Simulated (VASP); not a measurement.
# Mg2Ga8Fe (P4/mmm) in VASP: single point with r2SCAN

Aim: the single point of Mg2Ga8Fe with r2SCAN.

Program: VASP 6.6.1. These are calculated values, not measurements. Logs are shortened: lines on timing, memory, paths and dates and some standing lists are left out, and cuts for length are marked.

### 1 The cell of the first run

Symmetry: P4/mmm, No. 123, tetragonal system. Conventional cell: a = 4.048 Å, b = 4.048 Å, c = 10.602 Å, α = 90.00°, β = 90.00°, γ = 90.00°. Within 3.1 Å of Fe (site symmetry 4/mmm) lie 8 Ga at 2.33 Å. Ga (site symmetry 2mm) has 7 Ga at 2.30 to 2.86 Å and 2 Fe at 2.33 Å and 2 Mg at 2.98 Å within 3.0 Å. Ga (site symmetry 4mm) has 8 Ga at 2.74 to 3.06 Å and 4 Mg at 2.88 Å within 3.6 Å. Ga (site symmetry mmm) has 4 Mg at 2.82 Å and 8 Ga at 2.86 to 3.06 Å within 3.7 Å. Mg (site symmetry 4mm) has 12 Ga at 2.82 to 2.98 Å and 1 Fe at 3.34 Å within 3.7 Å.

### 2 Single point, r2SCAN

Contents of POSCAR:

```
Mg2Ga8Fe
1.0
    4.0484760000      0.0000000000      0.0000000000
    0.0000000000      4.0484760000      0.0000000000
    0.0000000000      0.0000000000     10.6017780000
Fe Ga Mg
1 8 2
Direct
    0.0000000000      0.0000000000      0.0000000000
    0.0000000000      0.5000000000      0.1085000000
    0.5000000000      0.0000000000      0.1085000000
    0.0000000000      0.5000000000      0.8915000000
    0.5000000000      0.0000000000      0.8915000000
    0.5000000000      0.5000000000      0.2830000000
    0.5000000000      0.5000000000      0.7170000000
    0.0000000000      0.5000000000      0.5000000000
    0.5000000000      0.0000000000      0.5000000000
    0.0000000000      0.0000000000      0.3150000000
    0.0000000000      0.0000000000      0.6850000000
```

Contents of INCAR.step1:

```
PREC = Accurate
ENCUT = 520
ISMEAR = -1
SIGMA = 0.1
LREAL = False
LASPH = True
NELM = 80
NBANDS = 69
GGA = PE
ALGO = Normal
EDIFF = 1E-4
LWAVE = True
LCHARG = False
KPAR = 2
```

Contents of INCAR.step2:

```
PREC = Accurate
ENCUT = 520
EDIFF = 1E-7
ISMEAR = -1
SIGMA = 0.1
LREAL = False
LASPH = True
NELM = 80
ALGO = Normal
ISIF = 2
LWAVE = False
LCHARG = False
METAGGA = R2SCAN
LMIXTAU = True
NBANDS = 69
ISTART = 1
KPAR = 2
```

Contents of KPOINTS:

```
regular mesh
0
Gamma
  8 8 4
```

Potentials or basis: VASP PAW PBE potentials, release 64 (Fe, Ga_d, Mg).

The run is started by

```sh
> cat potpaw_PBE.64/Fe/POTCAR potpaw_PBE.64/Ga_d/POTCAR potpaw_PBE.64/Mg/POTCAR > POTCAR
> cp INCAR.step1 INCAR
> mpirun -np 2 vasp_std > vasp.out
> cp INCAR.step2 INCAR
> mpirun -np 2 vasp_std > vasp.out
```

OUTCAR:

```text
PREC = Accurate
   ENCUT = 520
   EDIFF = 1E-7
   ISMEAR = -1
   LREAL = False
   LASPH = True
   NELM = 80
   ISIF = 2
   METAGGA = R2SCAN
   ISTART = 1

 ion  position               nearest neighbor table
   1  0.000  0.000  0.000-   2 2.33   3 2.33   4 2.33   5 2.33   2 2.33   4 2.33   3 2.33   5 2.33
                            10 3.34  11 3.34
   2  0.000  0.500  0.108-   4 2.30   1 2.33   1 2.33   6 2.74   6 2.74   3 2.86   3 2.86   3 2.86
                             3 2.86  10 2.98  10 2.98
   3  0.500  0.000  0.108-   5 2.30   1 2.33   1 2.33   6 2.74   6 2.74   2 2.86   2 2.86   2 2.86
                             2 2.86  10 2.98  10 2.98
   4  0.000  0.500  0.892-   2 2.30   1 2.33   1 2.33   7 2.74   7 2.74   5 2.86   5 2.86   5 2.86
                             5 2.86  11 2.98  11 2.98
   5  0.500  0.000  0.892-   3 2.30   1 2.33   1 2.33   7 2.74   7 2.74   4 2.86   4 2.86   4 2.86
                             4 2.86  11 2.98  11 2.98
   6  0.500  0.500  0.283-   2 2.74   3 2.74   3 2.74   2 2.74  10 2.88  10 2.88  10 2.88  10 2.88

   7  0.500  0.500  0.717-   4 2.74   5 2.74   5 2.74   4 2.74  11 2.88  11 2.88  11 2.88  11 2.88

   8  0.000  0.500  0.500-  10 2.82  11 2.82  10 2.82  11 2.82   9 2.86   9 2.86   9 2.86   9 2.86

   9  0.500  0.000  0.500-  10 2.82  11 2.82  10 2.82  11 2.82   8 2.86   8 2.86   8 2.86   8 2.86

  10  0.000  0.000  0.315-   8 2.82   9 2.82   8 2.82   9 2.82   6 2.88   6 2.88   6 2.88   6 2.88
                             3 2.98   2 2.98   3 2.98   2 2.98   1 3.34
  11  0.000  0.000  0.685-   8 2.82   9 2.82   8 2.82   9 2.82   7 2.88   7 2.88   7 2.88   7 2.88
                             5 2.98   4 2.98   5 2.98   4 2.98   1 3.34

  LATTYP: Found a simple tetragonal cell.
 ALAT       =     4.0484760000
 C/A-ratio  =     2.6187083732

  Lattice vectors:

 A1 = (   4.0484760000,   0.0000000000,   0.0000000000)
 A2 = (   0.0000000000,   4.0484760000,   0.0000000000)
 A3 = (   0.0000000000,   0.0000000000,  10.6017780000)

Analysis of symmetry for initial positions (statically):
=====================================================================
 Subroutine PRICEL returns:
 Original cell was already a primitive cell.

 Routine SETGRP: Setting up the symmetry group for a
 simple tetragonal supercell.

 Subroutine GETGRP returns: Found 16 space group operations
 (whereof 16 operations were pure point group operations)
 out of a pool of 16 trial point group operations.

The static configuration has the point symmetry D_4h.

Analysis of symmetry for dynamics (positions and initial velocities):
=====================================================================
 Subroutine PRICEL returns:
 Original cell was already a primitive cell.

 Routine SETGRP: Setting up the symmetry group for a
 simple tetragonal supercell.

 Subroutine GETGRP returns: Found 16 space group operations
 (whereof 16 operations were pure point group operations)
 out of a pool of 16 trial point group operations.

The dynamic configuration has the point symmetry D_4h.

 Subroutine INISYM returns: Found 16 space group operations
 (whereof 16 operations are pure point group operations),
 and found     1 'primitive' translations

----------------------------------------------------------------------------------------

                                     Primitive cell

  volume of cell :     173.7648

  direct lattice vectors                    reciprocal lattice vectors
     4.048476000  0.000000000  0.000000000     0.247006528  0.000000000  0.000000000
     0.000000000  4.048476000  0.000000000     0.000000000  0.247006528  0.000000000
     0.000000000  0.000000000 10.601778000     0.000000000  0.000000000  0.094323801

  length of vectors
     4.048476000  4.048476000 10.601778000     0.247006528  0.247006528  0.094323801

  position of ions in fractional coordinates (direct lattice)
     0.000000000  0.000000000  0.000000000
     0.000000000  0.500000000  0.108500000
     0.500000000  0.000000000  0.108500000
     0.000000000  0.500000000  0.891500000
     0.500000000  0.000000000  0.891500000
     0.500000000  0.500000000  0.283000000
     0.500000000  0.500000000  0.717000000
     0.000000000  0.500000000  0.500000000
     0.500000000  0.000000000  0.500000000
     0.000000000  0.000000000  0.315000000
     0.000000000  0.000000000  0.685000000

  ion indices of the primitive-cell ions
   primitive index   ion index
                 1           1
                 2           2
                 3           3
                 4           4
                 5           5
                 6           6
                 7           7
                 8           8
                 9           9
                10          10
                11          11

----------------------------------------------------------------------------------------

 KPOINTS: regular mesh

Automatic generation of k-mesh.
 Grid dimensions read from file:
 generate k-points for:    8    8    4

 Generating k-lattice:

  Cartesian coordinates                     Fractional coordinates (reciprocal lattice)
     0.030875816  0.000000000  0.000000000     0.125000000  0.000000000  0.000000000
     0.000000000  0.030875816  0.000000000     0.000000000  0.125000000  0.000000000
     0.000000000  0.000000000  0.023580950     0.000000000  0.000000000  0.250000000

  Length of vectors
     0.030875816  0.030875816  0.023580950

  Shift w.r.t. Gamma in fractional coordinates (k-lattice)
     0.000000000  0.000000000  0.000000000

 Subroutine IBZKPT returns following result:
 ===========================================

 Found     45 irreducible k-points:

 Following reciprocal coordinates:
            Coordinates               Weight
  0.000000  0.000000  0.000000      1.000000
  0.125000  0.000000  0.000000      4.000000
  0.250000  0.000000  0.000000      4.000000
  0.375000  0.000000  0.000000      4.000000
  0.500000  0.000000  0.000000      2.000000
  0.125000  0.125000  0.000000      4.000000
[... 16 lines left out ...]
  0.375000  0.125000  0.250000     16.000000
  0.500000  0.125000  0.250000      8.000000
 [... further k-points ...]
   k-points           NKPTS =     45   k-points in BZ     NKDIM =     45   number of bands    NBANDS=     69
   number of dos      NEDOS =    301   number of ions     NIONS =     11
   total plane-waves  NPLWV =  72000
   dimension x,y,z NGX =    30 NGY =   30 NGZ =   80
   dimension x,y,z NGXF=    60 NGYF=   60 NGZF=  160
   ions per type =               1   8   2
   NGX,Y,Z   is equivalent  to a cutoff of  12.32, 12.32, 12.54 a.u.
   NGXF,Y,Z  is equivalent  to a cutoff of  24.64, 24.64, 25.09 a.u.
 SYSTEM =  unknown system
   PREC   = accura    normal or accurate (medium, high low for compatibility)
   ISTART =      1    job   : 0-new  1-cont  2-samecut
   ICHARG =      0    charge: 1-file 2-atom 10-const
   ISPIN  =      1    spin polarized calculation?
   LNONCOLLINEAR =      F non collinear calculations
   LSORBIT =      F    spin-orbit coupling
   LASPH  =      T    aspherical Exc in radial PAW
   ENCUT  =  520.0 eV  38.22 Ry    6.18 a.u.   7.53  7.53 19.71*2*pi/ulx,y,z
   NELM   =     80;   NELMIN=  2; NELMDL=  0     # of ELM steps
   EDIFF  = 0.1E-06   stopping-criterion for ELM
   LREAL  =      F    real-space projection
   EDIFFG = 0.1E-05   stopping-criterion for IOM
   NSW    =      0    number of steps for IOM
   IBRION =     -1    ionic relax: 0-MD 1-quasi-New 2-CG
   NFREE  =      0    steps in history (QN), initial steepest desc. (CG)
   ISIF   =      2    stress and relaxation
   ISYM   =      2    0-nonsym 1-usesym 2-fastsym
   POTIM  = 0.5000    time-step for ionic-motion
   TEBEG  =    0.0;   TEEND  =   0.0 temperature during run
   PSTRESS=    0.0 pullay stress
   NELECT =     116.0000    total number of electrons
   NUPDOWN=      -1.0000    fix difference up-down
   EMIN   =  10.00;   EMAX   =-10.00  energy-range for DOS
   EFERMI =   0.00;   METHOD = LEGACY
   ISMEAR =    -1;   SIGMA  =   0.10  broadening in eV -4-tet -1-fermi 0-gaus
   EFERMI_NEDOS =   21; number of points for ismear=-14 and -15
   IALGO  =     38    algorithm
   IMIX   =      4    mixing-type and parameters
     AMIX     =   0.40;   BMIX     =  1.00
     AMIX_MAG =   1.60;   BMIX_MAG =  1.00
  volume/ion in A,a.u.               =      15.80       106.60
  Fermi-wavevector in a.u.,A,eV,Ry     =   1.430782  2.703786 27.853002  2.047138
  Thomas-Fermi vector in A             =   2.550590
   LORBIT       =      0    0 simple, 1 ext, 2 COOP (PROOUT), +10 PAW based schemes
   METAGGA = R2SCAN    functional components
   LHFCALC =     F    Hartree Fock is set to
   AEXX    =    0.0000 exact exchange contribution
   IVDW    =     0    specifies the selected vdW correction
   LEPSILON=     F    determine dielectric tensor
   LRPA    =     F    only Hartree local field effects (RPA)
 non-spin polarized calculation
  energy-cutoff  :      520.00
  volume of cell :      173.76
 maximum number of plane-waves:      4720
   NGX = 15   NGY = 15   NGZ = 39

 number of electron     116.0000134 magnetization

 Free energy of the ion-electron system (eV)
  ---------------------------------------------------
  ext. energy  EPLUGINS =         0.00000000
  ---------------------------------------------------
  free energy    TOTEN  =      -113.43187595 eV

  energy without entropy =     -113.30038323  energy(sigma->0) =     -113.36612959

 E-fermi :   6.3697     XC(G=0): -12.5162

 val. band max:        6.3632351698   @ k =   0.5000   0.0000   0.5000
 cond. band min:       6.3916429195   @ k =   0.3750   0.1250   0.5000
 fundamental gap:      0.0284077497
 Fermi energy:         6.3696599393

 k-point     1 :       0.0000    0.0000    0.0000
  band No.  band energies     occupation
      1      -9.5833      2.00000
      2      -9.4753      2.00000
      3      -9.4108      2.00000
      4      -9.4108      2.00000
      5      -9.3576      2.00000
      6      -9.3025      2.00000
[... 61 lines left out ...]
     68      10.1083      0.00000
     69      10.8146      0.00000
[... 1654 lines left out ...]
     68      10.6709      0.00000
     69      11.3379      0.00000

 [... further k-points ...]

------------------------ aborting loop because EDIFF is reached ----------------------------------------

  FORCE on cell =-STRESS in cart. coord.  units (eV):
  Direction    XX          YY          ZZ          XY          YZ          ZX
  --------------------------------------------------------------------------------------
  -------------------------------------------------------------------------------------
  Total        7.5425592      7.5425592     13.1991366      0.0000000      0.0000000      0.0000000
  in kB       69.5452490     69.5452490    121.7010327      0.0000000      0.0000000      0.0000000
  external PRESSURE =      86.9305103 kB  Pullay stress =       0.0000000 kB

 VOLUME and BASIS-vectors are now :
 -----------------------------------------------------------------------------
  energy-cutoff  :      520.00
  volume of cell :      173.76
      direct lattice vectors                 reciprocal lattice vectors
     4.048476000  0.000000000  0.000000000     0.247006528  0.000000000  0.000000000
     0.000000000  4.048476000  0.000000000     0.000000000  0.247006528  0.000000000
     0.000000000  0.000000000 10.601778000     0.000000000  0.000000000  0.094323801

 POSITION                                       TOTAL-FORCE (eV/Angst)
 -----------------------------------------------------------------------------------
      0.00000      0.00000      0.00000         0.000000      0.000000      0.000000
      0.00000      2.02424      1.15029         0.000000     -0.000000      2.226384
      2.02424      0.00000      1.15029         0.000000      0.000000      2.226384
      0.00000      2.02424      9.45149         0.000000      0.000000     -2.226384
      2.02424      0.00000      9.45149        -0.000000      0.000000     -2.226384
      2.02424      2.02424      3.00030        -0.000000      0.000000      0.708288
      2.02424      2.02424      7.60147         0.000000     -0.000000     -0.708288
      0.00000      2.02424      5.30089         0.000000      0.000000      0.000000
      2.02424      0.00000      5.30089         0.000000      0.000000      0.000000
      0.00000      0.00000      3.33956         0.000000      0.000000     -0.571461
      0.00000      0.00000      7.26222         0.000000      0.000000      0.571461
 -----------------------------------------------------------------------------------
    total drift:                                0.000000     -0.000000      0.000000

  FREE ENERGIE OF THE ION-ELECTRON SYSTEM (eV)
  ---------------------------------------------------
  free  energy   TOTEN  =      -113.4318759524 eV

  energy  without entropy=     -113.3003832269  energy(sigma->0) =     -113.36612959
```

Run time: 15 min. Hardware: 2 MPI ranks of Intel Xeon Platinum 8488C (Sapphire Rapids), shared host; peak memory 0.56 GiB.

What came out:

- Free energy: -113.4319 eV
- Pressure: 8.7 GPa
- Largest force: 2.226 eV/Å
- Band gap on the k mesh: zero (bands 58 and 59 overlap by 2.53 eV)

Forces in eV/Å, atoms in the order of the input:
```
Fe   0.000  0.000  0.000
Ga   0.000  0.000  2.226
Ga   0.000  0.000  2.226
Ga   0.000  0.000 -2.226
Ga   0.000  0.000 -2.226
Ga   0.000  0.000  0.708
Ga   0.000  0.000 -0.708
Ga   0.000  0.000  0.000
Ga   0.000  0.000  0.000
Mg   0.000  0.000 -0.571
Mg   0.000  0.000  0.571
```

Stress tensor (GPa, compression positive):
```
 6.95  0.00  0.00
 0.00  6.95  0.00
 0.00  0.00 12.17
```

Levels at points of the mesh, in eV from the Fermi level:
| k point | band 55 | band 56 | band 57 | band 58 | band 59 | band 60 | band 61 | band 62 |
| --- | --- | --- | --- | --- | --- | --- | --- | --- |
| (0.00, 0.00, 0.00) | -0.98 | -0.67 | 0.10 | 0.25 | 0.25 | 0.93 | 0.95 | 2.04 |
| (0.50, 0.00, 0.00) | -0.70 | -0.05 | 0.24 | 0.71 | 1.08 | 1.21 | 1.49 | 2.24 |
| (0.50, 0.50, 0.00) | -2.24 | -2.24 | -1.67 | -1.43 | -1.39 | -0.97 | 0.58 | 0.58 |
| (0.00, 0.00, 0.50) | -0.98 | -0.91 | 0.04 | 0.21 | 1.31 | 1.31 | 1.56 | 1.56 |
| (0.50, 0.00, 0.50) | -0.01 | 0.04 | 0.15 | 0.68 | 0.76 | 0.91 | 1.10 | 1.54 |
| (0.50, 0.50, 0.50) | -3.41 | -1.43 | -1.02 | -0.84 | -0.84 | -0.06 | 0.43 | 0.81 |

Caveat: the stress differs along the axes, from 7 to 12 GPa; the PAW data sets were made with another functional, which shifts forces and pressure a little; the run has no spin polarisation. Spin polarisation is off, so any magnetic state and its effect on volume and gap are missing.

The gap in the log of VASP goes by the Fermi energy; the results here count the filled bands.